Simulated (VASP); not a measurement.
# GaSb in VASP: further runs

The runs below take GaSb through single point, with PBEsol.

Everything below comes from runs of VASP 6.6.1. Logs are shortened: lines on timing, memory, paths and dates and some standing lists are left out, and cuts for length are marked.

### 1 The cell of the first run

The typed cell holds 2 atoms: a = 4.304 Å, b = 4.304 Å, c = 4.321 Å, α = 119.87°, β = 60.13°, γ = 120.00°.

### 2 Single point, PBEsol

INCAR

```
SYSTEM = GaSb
  PREC = Accurate
  ENCUT = 520
  EDIFF = 1E-6
  ISMEAR = 0
  SIGMA = 0.1
  LREAL = .FALSE.
  LASPH = .TRUE.
  NELM = 100
  ALGO = Normal
  ISIF = 2
  LWAVE = .FALSE.
  LCHARG = .FALSE.
  GGA = PS
  NBANDS = 16
  ISYM = 0
```

KPOINTS

```
regular mesh
0
G
  9 9 10
  0 0 0
```

POSCAR

```
GaSb
1.0
    4.3044884342      0.0000000003     -0.0000627971
   -2.1522442169      3.7277963344      0.0000627971
    2.1521925021     -1.2425689204      3.5345061527
Ga Sb
1 1
Direct
   -0.0002681037      0.0002681037      0.0008408592
    0.7502681037      0.2497318963      0.7491591408
```

Potentials or basis: VASP PAW PBE potentials, release 64 (Ga_d, Sb).

Started as:

```sh
$ cat potpaw_PBE.64/Ga_d/POTCAR potpaw_PBE.64/Sb/POTCAR > POTCAR
$ mpirun -np 1 vasp_std > vasp.out
```

OUTCAR:

```text
SYSTEM = GaSb
   PREC = Accurate
   ENCUT = 520
   EDIFF = 1E-6
   ISMEAR = 0
   LREAL = .FALSE.
   LASPH = .TRUE.
   NELM = 100
   ISIF = 2
   GGA = PS
   ISYM = 0

 ion  position               nearest neighbor table
   1  1.000  0.000  0.001-   2 2.64   2 2.64   2 2.64   2 2.64
   2  0.750  0.250  0.749-   1 2.64   1 2.64   1 2.64   1 2.64

IMPORTANT INFORMATION: All symmetrisations will be switched off!
NOSYMM: (Re-)initialisation of all symmetry stuff for point group C_1.

----------------------------------------------------------------------------------------

                                     Primitive cell

  volume of cell :      56.7163

  direct lattice vectors                    reciprocal lattice vectors
     4.304488434  0.000000000 -0.000062797     0.232314268  0.134128294 -0.094304936
    -2.152244217  3.727796334  0.000062797     0.000001376  0.268254204  0.094304936
     2.152192502 -1.242568920  3.534506153     0.000004127 -0.000002383  0.282921606

  length of vectors
     4.304488435  4.304488435  4.320722605     0.284347919  0.284347919  0.282921606

  position of ions in fractional coordinates (direct lattice)
     0.999731896  0.000268104  0.000840859
     0.750268104  0.249731896  0.749159141

  ion indices of the primitive-cell ions
   primitive index   ion index
                 1           1
                 2           2

----------------------------------------------------------------------------------------

 KPOINTS: regular mesh

Automatic generation of k-mesh.
 Grid dimensions read from file:
 generate k-points for:    9    9   10

 Generating k-lattice:

  Cartesian coordinates                     Fractional coordinates (reciprocal lattice)
     0.025812696  0.014903144 -0.010478326     0.111111111  0.000000000 -0.000000000
     0.000000153  0.029806023  0.010478326     0.000000000  0.111111111  0.000000000
     0.000000413 -0.000000238  0.028292161     0.000000000 -0.000000000  0.100000000

  Length of vectors
     0.031594213  0.031594213  0.028292161

  Shift w.r.t. Gamma in fractional coordinates (k-lattice)
     0.000000000  0.000000000  0.000000000

 Subroutine IBZKPT returns following result:
 ===========================================

 Found    406 irreducible k-points:

 Following reciprocal coordinates:
            Coordinates               Weight
[... 35 lines left out ...]
   ISTART =      0    job   : 0-new  1-cont  2-samecut
   ICHARG =      2    charge: 1-file 2-atom 10-const
   ISPIN  =      1    spin polarized calculation?
   LNONCOLLINEAR =      F non collinear calculations
   LSORBIT =      F    spin-orbit coupling
   LASPH  =      T    aspherical Exc in radial PAW
   ENCUT  =  520.0 eV  38.22 Ry    6.18 a.u.   8.00  8.00  8.03*2*pi/ulx,y,z
   NELM   =    100;   NELMIN=  2; NELMDL= -5     # of ELM steps
   EDIFF  = 0.1E-05   stopping-criterion for ELM
   LREAL  =      F    real-space projection
   EDIFFG = 0.1E-04   stopping-criterion for IOM
   NSW    =      0    number of steps for IOM
   IBRION =     -1    ionic relax: 0-MD 1-quasi-New 2-CG
   NFREE  =      0    steps in history (QN), initial steepest desc. (CG)
   ISIF   =      2    stress and relaxation
   ISYM   =      0    0-nonsym 1-usesym 2-fastsym
   POTIM  = 0.5000    time-step for ionic-motion
   TEBEG  =    0.0;   TEEND  =   0.0 temperature during run
   PSTRESS=    0.0 pullay stress
   NELECT =      18.0000    total number of electrons
   NUPDOWN=      -1.0000    fix difference up-down
   EMIN   =  10.00;   EMAX   =-10.00  energy-range for DOS
   EFERMI =   0.00;   METHOD = LEGACY
   ISMEAR =     0;   SIGMA  =   0.10  broadening in eV -4-tet -1-fermi 0-gaus
   EFERMI_NEDOS =   21; number of points for ismear=-14 and -15
   IALGO  =     38    algorithm
   IMIX   =      4    mixing-type and parameters
     AMIX     =   0.40;   BMIX     =  1.00
     AMIX_MAG =   1.60;   BMIX_MAG =  1.00
  volume/ion in A,a.u.               =      28.36       191.37
  Fermi-wavevector in a.u.,A,eV,Ry     =   1.116683  2.110224 16.966197  1.246980
  Thomas-Fermi vector in A             =   2.253299
   LORBIT       =      0    0 simple, 1 ext, 2 COOP (PROOUT), +10 PAW based schemes
   GGA     = PS    functional components
   LHFCALC =     F    Hartree Fock is set to
   AEXX    =    0.0000 exact exchange contribution
   IVDW    =     0    specifies the selected vdW correction
   LEPSILON=     F    determine dielectric tensor
   LRPA    =     F    only Hartree local field effects (RPA)
 non-spin polarized calculation
 Gauss-broadening in eV      SIGMA  =   0.10
  energy-cutoff  :      520.00
  volume of cell :       56.72
 maximum number of plane-waves:      1548
   NGX = 17   NGY = 17   NGZ = 17

 number of electron      17.9999985 magnetization

 Free energy of the ion-electron system (eV)
  ---------------------------------------------------
  ext. energy  EPLUGINS =         0.00000000
  ---------------------------------------------------
  free energy    TOTEN  =        -8.15196214 eV

  energy without entropy =       -8.15175844  energy(sigma->0) =       -8.15186029

 E-fermi :   4.8936     XC(G=0):  -9.3074

 val. band max:        4.8855018838   @ k =   0.0000   0.0000   0.0000
 cond. band min:       5.1979370215   @ k =   0.4444  -0.0000  -0.0000
 fundamental gap:      0.3124351377
 Fermi energy:         4.8936226906

 k-point     1 :       0.0000    0.0000    0.0000
  band No.  band energies     occupation
      1     -10.1896      2.00000
      2     -10.1895      2.00000
      3     -10.1893      2.00000
      4     -10.1377      2.00000
      5     -10.1376      2.00000
      6      -6.7428      2.00000
[... 433 lines left out ...]
      3     -10.1773      2.00000
      4     -10.1397      2.00000
      5     -10.1379      2.00000
      6      -5.4831      2.00000
[... 8 lines left out ...]
     15      13.7412      0.00000
     16      14.7646      0.00000

 [... further k-points ...]
[... 5 lines left out ...]
  --------------------------------------------------------------------------------------
  -------------------------------------------------------------------------------------
  Total        0.2008328      0.2026733      0.0351244      0.0015953      0.0000312     -0.0000540
  in kB        5.6733237      5.7253158      0.9922275      0.0450649      0.0008812     -0.0015264
  external PRESSURE =       4.1302890 kB  Pullay stress =       0.0000000 kB

 VOLUME and BASIS-vectors are now :
 -----------------------------------------------------------------------------
  energy-cutoff  :      520.00
  volume of cell :       56.72
      direct lattice vectors                 reciprocal lattice vectors
     4.304488434  0.000000000 -0.000062797     0.232314268  0.134128294 -0.094304936
    -2.152244217  3.727796334  0.000062797     0.000001376  0.268254204  0.094304936
     2.152192502 -1.242568920  3.534506153     0.000004127 -0.000002383  0.282921606

 POSITION                                       TOTAL-FORCE (eV/Angst)
 -----------------------------------------------------------------------------------
      4.30457     -0.00005      0.00291        -0.000020      0.000012      0.000781
      4.30437      0.00007      2.64788         0.000020     -0.000012     -0.000781
 -----------------------------------------------------------------------------------
    total drift:                                0.000004     -0.000002     -0.000633

  FREE ENERGIE OF THE ION-ELECTRON SYSTEM (eV)
  ---------------------------------------------------
  free  energy   TOTEN  =        -8.1519621354 eV

  energy  without entropy=       -8.1517584358  energy(sigma->0) =       -8.15186029
```

stdout:

```text
POSCAR found type information on POSCAR GaSb
 POSCAR found :  2 types and       2 ions
 scaLAPACK will be used
 -----------------------------------------------------------------------------
|                                                                             |
|                                                                             |
|     You enforced a specific xc type in the INCAR file but a different       |
|     I HOPE YOU KNOW WHAT YOU ARE DOING!                                     |
|                                                                             |
 -----------------------------------------------------------------------------

 LDA part: xc-table for (Slater+PW92), standard interpolation
 POSCAR, INCAR and KPOINTS ok, starting setup
 FFT: planning ... GRIDC
 FFT: planning ... GRID_SOFT
 FFT: planning ... GRID
 WAVECAR not read
 entering main loop
```

Wall time 87 s (1 thread of Intel Xeon Platinum 8559C (Emerald Rapids), shared host); peak memory 0.48 GiB.

What came out:

```yaml
Free_energy: -8.1520 eV
Pressure: 0.4 GPa
```

Levels at points of the mesh, in eV from the Fermi level:
```
           k point  band 5  band 6  band 7  band 8  band 9  band 10  band 11  band 12  band 13  band 14
(0.00, 0.00, 0.00)  -15.03  -11.64   -0.10   -0.05   -0.05    -0.01     2.66     2.70     2.70     5.57
(0.00, 0.00, 0.50)  -15.03  -10.00   -6.52   -1.21   -1.21     0.35     3.67     3.67     6.27     9.21
```

Caveat: the PAW data sets were made with another functional, which shifts forces and pressure a little; spin-orbit coupling is left out, which moves the levels of the heavy elements.

### 3 Single point, PBEsol

This run uses another cell than the first one, of 28.44 Å³/atom, 1.003 times its volume.

Changes to INCAR since step 2:

```diff
@@ -14,3 +14,3 @@
   GGA = PS
+  ISYM = 0
   NBANDS = 16
-  ISYM = 0
```

KPOINTS

```
Automatic mesh
0
G
  9 9 10
  0 0 0
```

POSCAR

```
GaSb
1.0
    4.3044884346      0.0000000000      0.0000000000
   -2.1522442173      3.7277963347      0.0000000000
    2.1522442173     -1.2425987782      3.5448529321
Ga Sb
1 1
Direct
    0.0000000000      0.0000000000      0.0000000000
    0.7500000000      0.2500000000      0.7500000000
```

Potentials or basis: VASP PAW PBE potentials, release 64 (Ga_d, Sb).

Started as:

```sh
$ cat potpaw_PBE.64/Ga_d/POTCAR potpaw_PBE.64/Sb/POTCAR > POTCAR
$ mpirun -np 1 vasp_std > vasp.out
```

Wall time 81 s (1 thread of Intel Xeon Platinum 8559C (Emerald Rapids), shared host); peak memory 0.48 GiB.

The run converged. Its results:

```
Free energy   : -8.1516 eV
Pressure      : 0.3 GPa
Largest force : 0.070 eV/Å
```

Forces in eV/Å, atoms in the order of the input:
```
Ga   0.001 -0.001  0.070
Sb  -0.001  0.001 -0.070
```

Stress tensor (GPa, compression positive):
```
 0.60  0.00  0.00
 0.00  0.60  0.00
 0.00  0.00 -0.40
```

Levels at points of the mesh, in eV from the Fermi level:
```tsv
k point	band 5	band 6	band 7	band 8	band 9	band 10	band 11	band 12	band 13	band 14
(0.00, 0.00, 0.00)	-15.02	-11.61	-0.09	-0.05	-0.05	-0.01	2.63	2.73	2.73	5.57
(0.00, 0.00, 0.50)	-15.02	-10.00	-6.47	-1.19	-1.19	0.36	3.68	3.68	6.29	9.20
```

Caveat: the PAW data sets were made with another functional, which shifts forces and pressure a little; spin-orbit coupling is left out, which moves the levels of the heavy elements.
